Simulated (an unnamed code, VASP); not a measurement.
## Si2Mo in VASP and in the unnamed code

File INCAR:

```
ALGO = Fast
EDIFF = 1E-6
ENCUT = 520
GGA = PE
ISIF = 2
ISMEAR = 0
LASPH = True
LCHARG = False
LREAL = False
LWAVE = False
NBANDS = 18
NELM = 100
PREC = Accurate
SIGMA = 0.15
```

Contents of KPOINTS:

```
k-points
0
Gamma
  20 20 20
```

POSCAR

```
Si2Mo
1.0
   -1.6084236970      1.6084236970      3.9365099589
    1.6084236970     -1.6084236970      3.9365099589
    1.6084236970      1.6084236970     -3.9365099589
Si Mo
2 1
Direct
    0.3131177754      0.3131177754     -0.0439627184
    0.6429195062      0.6429195062     -0.0439627184
    0.0128680870      0.0128680870      0.0257361740
```

Input for the unnamed code:

```yaml
crystal:
  lattice:
    - [-1.608423697, 1.608423697, 3.9365099589]
    - [1.608423697, -1.608423697, 3.9365099589]
    - [1.608423697, 1.608423697, -3.9365099589]
  atoms:
    - { symbol: Si, position: [0.3131177754, 0.3131177754, -0.0439627184] }
    - { symbol: Si, position: [0.6429195062, 0.6429195062, -0.0439627184] }
    - { symbol: Mo, position: [0.012868087, 0.012868087, 0.025736174] }
basis:
  ecutwfc: 420
kpoints:
  mp_grid: { grid: [20, 20, 20] }
hamiltonian:
  xc: pbe
scf:
  occupations: { method: gaussian, width: 0.15 }
output:
  forces: true
  stress: true
  eigenvalues: true
```

Change from the starting cell: mode 4 (266.7 1/cm) frozen in, largest displacement -0.100 Å.

Alike in both runs: task single point; functional PBE; k mesh 20 × 20 × 20; occupations gaussian, width 0.15 eV; no spin polarisation.

|  | VASP | unnamed code |
| --- | --- | --- |
| version | VASP 6.6.1 | unnamed code |
| potentials or method | VASP PAW PBE potentials, release 64 (Si, Mo_sv) | scalar-relativistic, plane waves, PAW |
| plane-wave cutoff (eV) | 520 | 420 |
| valence electrons in the cell | 22 | 22 |

The unnamed code gave:

- gap on the k mesh at the Fermi level (eV): none
- pressure (GPa): 1.7
- traceless stress, the component that is largest in VASP (GPa): 2.23
- rms of the force components (eV/Å): 0.645

Question: What did VASP give for the same quantities?

Answer: gap on the k mesh at the Fermi level (eV): none; pressure (GPa): 1.9; traceless stress, the component that is largest in VASP (GPa): 2.25; rms of the force components (eV/Å): 0.648.

Atom by atom the forces differ by 0.004 eV/Å (rms over components). A gap of «none» marks a metal or a gap that the smearing closes. The functional is the same, so the differences come from potentials, cutoffs and numerics.

Cost of the runs:

|  | VASP | unnamed code |
| --- | --- | --- |
| wall time | not given | 35 s |
| run on | 1 core | 2 threads |
| processor | virtual AMD Turin | Arm Neoverse V1 |
| launch command | `mpirun -np 1 vasp_std > vasp.out` | `dft run input.yaml --threads 2 --pin off --max-ram 5120MiB --backend cpu --events-out ev --progress --plain --runs-dir out` |

Each time is that of a single run on a shared host, so it is rough. A time includes anything else that the run computed. The unnamed code was a development build.
